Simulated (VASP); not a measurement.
# Ni3Ge (P4/mmm) in VASP: further runs

The runs below take Ni3Ge through single point, with PBEsol.

Program: VASP 6.6.1. These are calculated values, not measurements. Logs are shortened: lines on timing, memory, paths and dates and some standing lists are left out, and cuts for length are marked.

**1. The cell of the first run**

Symmetry: P4/mmm, No. 123, tetragonal system. Conventional cell: a = 3.565 Å, b = 3.565 Å, c = 3.419 Å, α = 90.00°, β = 90.00°, γ = 90.00°. Within 3.6 Å of Ni (site symmetry mmm) lie 14 Ni at 2.47 to 3.56 Å and 4 Ge at 2.47 Å. Ni (site symmetry 4/mmm) has 14 Ni at 2.47 to 3.56 Å and 4 Ge at 2.52 Å within 3.6 Å. Ge (site symmetry 4/mmm) has 12 Ni at 2.47 to 2.52 Å and 6 Ge at 3.42 to 3.56 Å within 3.6 Å.

**2. Single point, PBEsol (uniaxial strain along a: -3.0 %, then relaxed in part)**

Contents of INCAR:

```
PREC = Accurate ; ENCUT = 520
EDIFF = 1E-6 ; ISMEAR = 0
SIGMA = 0.1 ; LREAL = False
LASPH = True ; NELM = 100
ALGO = Fast ; ISIF = 2
LWAVE = False ; LCHARG = True
GGA = PS ; LELF = True
LVHAR = True ; NBANDS = 30
```

Contents of KPOINTS:

```
regular mesh
0
Gamma
  14 14 14
```

Contents of POSCAR:

```
Ni3Ge
1.0
    3.4191668471      0.0000000000      0.0000000000
    0.0000000000      3.5648845531      0.0000000000
    0.0000000000      0.0000000000      3.5648845531
Ni Ge
3 1
Direct
    0.5000000000      0.0000000000      0.5000000000
    0.0000000000      0.5000000000      0.5000000000
    0.5000000000      0.5000000000      0.0000000000
    0.0000000000      0.0000000000      0.0000000000
```

Potentials or basis: VASP PAW PBE potentials, release 64 (Ni, Ge_d).

Launch:

```sh
$ cat potpaw_PBE.64/Ni/POTCAR potpaw_PBE.64/Ge_d/POTCAR > POTCAR
$ mpirun -np 1 vasp_std > vasp.out
```

OUTCAR:

```text
PREC = Accurate
   ENCUT = 520
   EDIFF = 1E-6
   ISMEAR = 0
   LREAL = False
   LASPH = True
   NELM = 100
   ISIF = 2
   GGA = PS

 ion  position               nearest neighbor table
   1  0.500  0.000  0.500-   2 2.47   4 2.47   4 2.47   2 2.47   2 2.47   4 2.47   4 2.47   2 2.47
                             3 2.52   3 2.52   3 2.52   3 2.52
   2  0.000  0.500  0.500-   1 2.47   3 2.47   3 2.47   1 2.47   1 2.47   3 2.47   3 2.47   1 2.47
                             4 2.52   4 2.52   4 2.52   4 2.52
   3  0.500  0.500  0.000-   2 2.47   4 2.47   2 2.47   4 2.47   2 2.47   4 2.47   2 2.47   4 2.47
                             1 2.52   1 2.52   1 2.52   1 2.52
   4  0.000  0.000  0.000-   1 2.47   3 2.47   1 2.47   3 2.47   1 2.47   3 2.47   1 2.47   3 2.47
                             2 2.52   2 2.52   2 2.52   2 2.52

  LATTYP: Found a simple tetragonal cell.
 ALAT       =     3.5648845531
 C/A-ratio  =     0.9591241445

  Lattice vectors:

 A1 = (   0.0000000000,   3.5648845531,   0.0000000000)
 A2 = (   0.0000000000,   0.0000000000,   3.5648845531)
 A3 = (   3.4191668471,   0.0000000000,   0.0000000000)

Analysis of symmetry for initial positions (statically):
=====================================================================
 Subroutine PRICEL returns:
 Original cell was already a primitive cell.

 Routine SETGRP: Setting up the symmetry group for a
 simple tetragonal supercell.

 Subroutine GETGRP returns: Found 16 space group operations
 (whereof 16 operations were pure point group operations)
 out of a pool of 16 trial point group operations.

The static configuration has the point symmetry D_4h.

Analysis of symmetry for dynamics (positions and initial velocities):
=====================================================================
 Subroutine PRICEL returns:
 Original cell was already a primitive cell.

 Routine SETGRP: Setting up the symmetry group for a
 simple tetragonal supercell.

 Subroutine GETGRP returns: Found 16 space group operations
 (whereof 16 operations were pure point group operations)
 out of a pool of 16 trial point group operations.

The dynamic configuration has the point symmetry D_4h.

 Subroutine INISYM returns: Found 16 space group operations
 (whereof 16 operations are pure point group operations),
 and found     1 'primitive' translations

----------------------------------------------------------------------------------------

                                     Primitive cell

  volume of cell :      43.4521

  direct lattice vectors                    reciprocal lattice vectors
     3.419166847  0.000000000  0.000000000     0.292468910  0.000000000  0.000000000
     0.000000000  3.564884553  0.000000000     0.000000000  0.280513993  0.000000000
     0.000000000  0.000000000  3.564884553     0.000000000  0.000000000  0.280513993

  length of vectors
     3.419166847  3.564884553  3.564884553     0.292468910  0.280513993  0.280513993

  position of ions in fractional coordinates (direct lattice)
     0.500000000  0.000000000  0.500000000
     0.000000000  0.500000000  0.500000000
     0.500000000  0.500000000  0.000000000
     0.000000000  0.000000000  0.000000000

  ion indices of the primitive-cell ions
   primitive index   ion index
                 1           1
                 2           2
                 3           3
                 4           4

----------------------------------------------------------------------------------------

 KPOINTS: regular mesh

Automatic generation of k-mesh.
 Grid dimensions read from file:
 generate k-points for:   14   14   14

 Generating k-lattice:

  Cartesian coordinates                     Fractional coordinates (reciprocal lattice)
     0.020890636  0.000000000  0.000000000     0.071428571  0.000000000  0.000000000
     0.000000000  0.020036714  0.000000000     0.000000000  0.071428571  0.000000000
     0.000000000  0.000000000  0.020036714     0.000000000  0.000000000  0.071428571

  Length of vectors
     0.020890636  0.020036714  0.020036714

  Shift w.r.t. Gamma in fractional coordinates (k-lattice)
     0.000000000  0.000000000  0.000000000

 Subroutine IBZKPT returns following result:
 ===========================================

 Found    288 irreducible k-points:

 Following reciprocal coordinates:
            Coordinates               Weight
  0.000000  0.000000  0.000000      1.000000
  0.071429  0.000000  0.000000      2.000000
  0.142857  0.000000  0.000000      2.000000
  0.214286  0.000000  0.000000      2.000000
  0.285714  0.000000  0.000000      2.000000
  0.357143  0.000000  0.000000      2.000000
[... 16 lines left out ...]
  0.428571  0.142857  0.000000      8.000000
  0.500000  0.142857  0.000000      4.000000
 [... further k-points ...]
   k-points           NKPTS =    288   k-points in BZ     NKDIM =    288   number of bands    NBANDS=     30
   number of dos      NEDOS =    301   number of ions     NIONS =      4
   total plane-waves  NPLWV =  21952
   dimension x,y,z NGX =    28 NGY =   28 NGZ =   28
   dimension x,y,z NGXF=    56 NGYF=   56 NGZF=   56
   ions per type =               3   1
   NGX,Y,Z   is equivalent  to a cutoff of  13.61, 13.06, 13.06 a.u.
   NGXF,Y,Z  is equivalent  to a cutoff of  27.23, 26.12, 26.12 a.u.
 SYSTEM =  unknown system
   PREC   = accura    normal or accurate (medium, high low for compatibility)
   ISTART =      0    job   : 0-new  1-cont  2-samecut
   ICHARG =      2    charge: 1-file 2-atom 10-const
   ISPIN  =      1    spin polarized calculation?
   LNONCOLLINEAR =      F non collinear calculations
   LSORBIT =      F    spin-orbit coupling
   LASPH  =      T    aspherical Exc in radial PAW
   ENCUT  =  520.0 eV  38.22 Ry    6.18 a.u.   6.36  6.63  6.63*2*pi/ulx,y,z
   NELM   =    100;   NELMIN=  2; NELMDL= -5     # of ELM steps
   EDIFF  = 0.1E-05   stopping-criterion for ELM
   LREAL  =      F    real-space projection
   EDIFFG = 0.1E-04   stopping-criterion for IOM
   NSW    =      0    number of steps for IOM
   IBRION =     -1    ionic relax: 0-MD 1-quasi-New 2-CG
   NFREE  =      0    steps in history (QN), initial steepest desc. (CG)
   ISIF   =      2    stress and relaxation
   ISYM   =      2    0-nonsym 1-usesym 2-fastsym
   POTIM  = 0.5000    time-step for ionic-motion
   TEBEG  =    0.0;   TEEND  =   0.0 temperature during run
   PSTRESS=    0.0 pullay stress
   NELECT =      44.0000    total number of electrons
   NUPDOWN=      -1.0000    fix difference up-down
   EMIN   =  10.00;   EMAX   =-10.00  energy-range for DOS
   EFERMI =   0.00;   METHOD = LEGACY
   ISMEAR =     0;   SIGMA  =   0.10  broadening in eV -4-tet -1-fermi 0-gaus
   EFERMI_NEDOS =   21; number of points for ismear=-14 and -15
   IALGO  =     68    algorithm
   IMIX   =      4    mixing-type and parameters
     AMIX     =   0.40;   BMIX     =  1.00
     AMIX_MAG =   1.60;   BMIX_MAG =  1.00
  volume/ion in A,a.u.               =      10.86        73.31
  Fermi-wavevector in a.u.,A,eV,Ry     =   1.643950  3.106615 36.770726  2.702572
  Thomas-Fermi vector in A             =   2.733998
   LORBIT       =      0    0 simple, 1 ext, 2 COOP (PROOUT), +10 PAW based schemes
   GGA     = PS    functional components
   LHFCALC =     F    Hartree Fock is set to
   AEXX    =    0.0000 exact exchange contribution
   IVDW    =     0    specifies the selected vdW correction
   LEPSILON=     F    determine dielectric tensor
   LRPA    =     F    only Hartree local field effects (RPA)
 non-spin polarized calculation
 RMM-DIIS sequential band-by-band and
 Gauss-broadening in eV      SIGMA  =   0.10
  energy-cutoff  :      520.00
  volume of cell :       43.45
 maximum number of plane-waves:      1196
 NGX is ok and might be reduce to    28

 number of electron      44.0000035 magnetization

 Free energy of the ion-electron system (eV)
  ---------------------------------------------------
  ext. energy  EPLUGINS =         0.00000000
  ---------------------------------------------------
  free energy    TOTEN  =       -24.72057339 eV

  energy without entropy =      -24.71168733  energy(sigma->0) =      -24.71613036

 E-fermi :  10.3881     XC(G=0): -13.7248

 val. band max:       10.3811957195   @ k =   0.3571   0.4286   0.4286
 cond. band min:      10.3889882732   @ k =   0.0000   0.0714   0.0000
 fundamental gap:      0.0077925538
 Fermi energy:        10.3881014383

 k-point     1 :       0.0000    0.0000    0.0000
  band No.  band energies     occupation
      1     -14.2179      2.00000
      2     -14.2110      2.00000
      3     -14.2014      2.00000
      4     -14.2014      2.00000
      5     -14.1923      2.00000
      6      -2.2845      2.00000
[... 22 lines left out ...]
     29      20.8026      0.00000
     30      21.3109      0.00000

 k-point     2 :       0.0714    0.0000    0.0000
  band No.  band energies     occupation
      1     -14.2161      2.00000
      2     -14.2107      2.00000
      3     -14.2015      2.00000
      4     -14.2015      2.00000
      5     -14.1922      2.00000
      6      -2.2216      2.00000
[... 22 lines left out ...]
     29      20.7583      0.00000
     30      21.0766      0.00000

 k-point     3 :       0.1429    0.0000    0.0000
  band No.  band energies     occupation
      1     -14.2111      2.00000
      2     -14.2099      2.00000
      3     -14.2018      2.00000
      4     -14.2018      2.00000
      5     -14.1919      2.00000
      6      -2.0345      2.00000
[... 22 lines left out ...]
     29      20.4472      0.00000
     30      20.5884      0.00000

 k-point     4 :       0.2143    0.0000    0.0000
  band No.  band energies     occupation
      1     -14.2088      2.00000
      2     -14.2040      2.00000
      3     -14.2023      2.00000
      4     -14.2023      2.00000
      5     -14.1916      2.00000
      6      -1.7300      2.00000
[... 22 lines left out ...]
     29      19.6533      0.00000
     30      20.9071      0.00000

 k-point     5 :       0.2857    0.0000    0.0000
  band No.  band energies     occupation
      1     -14.2075      2.00000
      2     -14.2028      2.00000
      3     -14.2028      2.00000
      4     -14.1960      2.00000
      5     -14.1912      2.00000
      6      -1.3228      2.00000
[... 22 lines left out ...]
     29      18.7500      0.00000
     30      21.6728      0.00000
[... 526 lines left out ...]
     29      20.0107      0.00000
     30      21.9460      0.00000

 k-point    22 :       0.3571    0.1429    0.0000
  band No.  band energies     occupation
      1     -14.2058      2.00000
      2     -14.2032      2.00000
      3     -14.2029      2.00000
      4     -14.1911      2.00000
      5     -14.1870      2.00000
      6      -0.6535      2.00000
[... 22 lines left out ...]
     29      19.4829      0.00000
     30      22.4572      0.00000

 k-point    23 :       0.4286    0.1429    0.0000
  band No.  band energies     occupation
      1     -14.2060      2.00000
      2     -14.2035      2.00000
      3     -14.2027      2.00000
      4     -14.1909      2.00000
      5     -14.1821      2.00000
      6      -0.2158      2.00000
[... 22 lines left out ...]
     29      19.0943      0.00000
     30      22.0950      0.00000

 k-point    24 :       0.5000    0.1429    0.0000
  band No.  band energies     occupation
      1     -14.2061      2.00000
      2     -14.2037      2.00000
      3     -14.2025      2.00000
      4     -14.1908      2.00000
      5     -14.1804      2.00000
      6      -0.0120      2.00000
[... 22 lines left out ...]
     29      18.9492      0.00000
     30      21.9257      0.00000

 [... further k-points ...]
[... 5 lines left out ...]
  --------------------------------------------------------------------------------------
  -------------------------------------------------------------------------------------
  Total        1.5858071      0.0582539      0.0582539     -0.0000000      0.0000000     -0.0000000
  in kB       58.4722376      2.1479496      2.1479496     -0.0000000      0.0000000     -0.0000000
  external PRESSURE =      20.9227123 kB  Pullay stress =       0.0000000 kB

 VOLUME and BASIS-vectors are now :
 -----------------------------------------------------------------------------
  energy-cutoff  :      520.00
  volume of cell :       43.45
      direct lattice vectors                 reciprocal lattice vectors
     3.419166847  0.000000000  0.000000000     0.292468910  0.000000000  0.000000000
     0.000000000  3.564884553  0.000000000     0.000000000  0.280513993  0.000000000
     0.000000000  0.000000000  3.564884553     0.000000000  0.000000000  0.280513993

 POSITION                                       TOTAL-FORCE (eV/Angst)
 -----------------------------------------------------------------------------------
      1.70958      0.00000      1.78244         0.000000      0.000000      0.000000
      0.00000      1.78244      1.78244         0.000000      0.000000      0.000000
      1.70958      1.78244      0.00000         0.000000      0.000000      0.000000
      0.00000      0.00000      0.00000         0.000000      0.000000      0.000000
 -----------------------------------------------------------------------------------
    total drift:                                0.000000      0.000000      0.000000

  FREE ENERGIE OF THE ION-ELECTRON SYSTEM (eV)
  ---------------------------------------------------
  free  energy   TOTEN  =       -24.7205733874 eV

  energy  without entropy=      -24.7116873292  energy(sigma->0) =      -24.71613036
```

It took 3 min on 1 thread of Intel Xeon 6975P-C (Granite Rapids), shared host; peak memory 0.41 GiB.

What came out:

- Free energy: -24.7206 eV
- Pressure: 2.1 GPa
- Band gap on the k mesh: zero (bands 22 and 23 overlap by 0.33 eV)

Levels at points of the mesh, in eV from the Fermi level:
```tsv
k point	band 18	band 19	band 20	band 21	band 22	band 23	band 24	band 25	band 26	band 27
(0.00, 0.00, 0.00)	-0.71	-0.50	-0.43	-0.30	-0.09	0.08	0.08	4.02	6.66	7.32
(0.50, 0.00, 0.00)	-1.43	-1.15	-1.14	-0.65	-0.09	3.78	3.78	4.52	5.67	5.67
(0.00, 0.50, 0.00)	-1.31	-1.24	-1.17	-0.51	0.08	3.34	3.90	4.80	5.48	6.31
(0.50, 0.50, 0.00)	-1.33	-1.17	-1.09	-0.96	-0.92	0.68	0.69	5.69	6.31	8.42
(0.00, 0.50, 0.50)	-1.52	-1.27	-1.22	-1.03	-0.97	0.54	0.54	6.01	6.99	9.16
(0.50, 0.50, 0.50)	-1.30	-1.30	-1.09	-0.55	-0.24	-0.24	-0.15	0.74	4.22	4.22
```

Caveat: the cell differs from its parent crystal (uniaxial strain along a: -3.0 %, then relaxed in part); the stress differs along the axes, from 0 to 6 GPa; the PAW data sets were made with another functional, which shifts forces and pressure a little.

**3. Single point, PBEsol (uniaxial strain along a: -1.5 %, then relaxed in part)**

Contents of INCAR:

```
SYSTEM = Ni3Ge
PREC     = Accurate       ! precision mode
ENCUT    = 520            ! plane-wave cutoff, eV
EDIFF    = 1E-7           ! SCF threshold, eV
ISMEAR   = 0              ! smearing method
SIGMA    = 0.1            ! smearing width, eV
LREAL    = .False.        ! projectors in reciprocal space
LASPH    = .True.         ! aspherical terms in the spheres
NELM     = 80             ! most SCF steps
ALGO     = Fast           ! electronic algorithm
ISIF     = 2              ! what is computed and relaxed
LWAVE    = .False.        ! write WAVECAR
LCHARG   = .True.         ! write CHGCAR
GGA      = PS             ! functional
LELF     = .True.         ! ELF
LVHAR    = .True.       
NBANDS   = 30             ! bands
```

Contents of KPOINTS:

```
Automatic mesh
0
Gamma
  14 14 14
  0 0 0
```

Contents of POSCAR:

```
Ni3Ge
1.0
    3.4720405612      0.0000000000      0.0000000000
    0.0000000000      3.5441349469      0.0000000000
    0.0000000000      0.0000000000      3.5441349469
Ni Ge
3 1
Direct
    0.5000000000      0.0000000000      0.5000000000
    0.0000000000      0.5000000000      0.5000000000
    0.5000000000      0.5000000000      0.0000000000
    0.0000000000      0.0000000000      0.0000000000
```

Potentials or basis: VASP PAW PBE potentials, release 64 (Ni, Ge_d).

Launch:

```sh
$ cat potpaw_PBE.64/Ni/POTCAR potpaw_PBE.64/Ge_d/POTCAR > POTCAR
$ mpirun -np 1 vasp_std > vasp.out
```

OUTCAR:

```text
SYSTEM = Ni3Ge
   PREC = Accurate
   ENCUT = 520
   EDIFF = 1E-7
   ISMEAR = 0
   LREAL = .False.
   LASPH = .True.
   NELM = 80
   ISIF = 2
   GGA = PS

 ion  position               nearest neighbor table
   1  0.500  0.000  0.500-   2 2.48   4 2.48   4 2.48   2 2.48   2 2.48   4 2.48   4 2.48   2 2.48
                             3 2.51   3 2.51   3 2.51   3 2.51
   2  0.000  0.500  0.500-   1 2.48   3 2.48   3 2.48   1 2.48   1 2.48   3 2.48   3 2.48   1 2.48
                             4 2.51   4 2.51   4 2.51   4 2.51
   3  0.500  0.500  0.000-   2 2.48   4 2.48   2 2.48   4 2.48   2 2.48   4 2.48   2 2.48   4 2.48
                             1 2.51   1 2.51   1 2.51   1 2.51
   4  0.000  0.000  0.000-   1 2.48   3 2.48   1 2.48   3 2.48   1 2.48   3 2.48   1 2.48   3 2.48
[... 999 lines left out ...]
  Total        0.8341757      0.0537593      0.0537593     -0.0000000      0.0000000     -0.0000000
  in kB       30.6452262      1.9749632      1.9749632     -0.0000000      0.0000000     -0.0000000
  external PRESSURE =      11.5317175 kB  Pullay stress =       0.0000000 kB

 VOLUME and BASIS-vectors are now :
 -----------------------------------------------------------------------------
  energy-cutoff  :      520.00
  volume of cell :       43.61
      direct lattice vectors                 reciprocal lattice vectors
     3.472040561  0.000000000  0.000000000     0.288015068  0.000000000  0.000000000
     0.000000000  3.544134947  0.000000000     0.000000000  0.282156299  0.000000000
     0.000000000  0.000000000  3.544134947     0.000000000  0.000000000  0.282156299

 POSITION                                       TOTAL-FORCE (eV/Angst)
 -----------------------------------------------------------------------------------
      1.73602      0.00000      1.77207         0.000000      0.000000      0.000000
      0.00000      1.77207      1.77207         0.000000      0.000000      0.000000
      1.73602      1.77207      0.00000         0.000000      0.000000      0.000000
      0.00000      0.00000      0.00000         0.000000      0.000000      0.000000
 -----------------------------------------------------------------------------------
    total drift:                                0.000000      0.000000      0.000000

  FREE ENERGIE OF THE ION-ELECTRON SYSTEM (eV)
  ---------------------------------------------------
  free  energy   TOTEN  =       -24.7385520938 eV

  energy  without entropy=      -24.7289295779  energy(sigma->0) =      -24.73374084
```

Wall time 3.5 min (1 thread of Intel Xeon 6975P-C (Granite Rapids), shared host); peak memory 0.41 GiB.

Results:

| Quantity | Value |
| --- | --- |
| Free energy | -24.7386 eV |
| Pressure | 1.2 GPa |
| Band gap on the k mesh | zero (bands 22 and 23 overlap by 0.28 eV) |

Levels at points of the mesh, in eV from the Fermi level:
```tsv
k point	band 18	band 19	band 20	band 21	band 22	band 23	band 24	band 25	band 26	band 27
(0.00, 0.00, 0.00)	-0.71	-0.64	-0.54	-0.29	-0.03	0.06	0.06	4.03	6.79	7.11
(0.50, 0.00, 0.00)	-1.37	-1.20	-1.15	-0.59	-0.03	3.71	3.71	4.62	5.73	5.73
(0.00, 0.50, 0.00)	-1.30	-1.28	-1.16	-0.52	0.06	3.49	3.76	4.78	5.64	6.04
(0.50, 0.50, 0.00)	-1.37	-1.20	-1.10	-0.95	-0.93	0.66	0.67	5.72	6.40	8.56
(0.00, 0.50, 0.50)	-1.46	-1.24	-1.17	-0.98	-0.96	0.60	0.60	5.87	6.73	8.92
(0.50, 0.50, 0.50)	-1.32	-1.24	-1.13	-0.55	-0.22	-0.22	-0.18	0.73	4.23	4.23
```

Caveat: the cell differs from its parent crystal (uniaxial strain along a: -1.5 %, then relaxed in part); the PAW data sets were made with another functional, which shifts forces and pressure a little. Spin polarisation is off, so any magnetic state and its effect on volume and gap are missing.
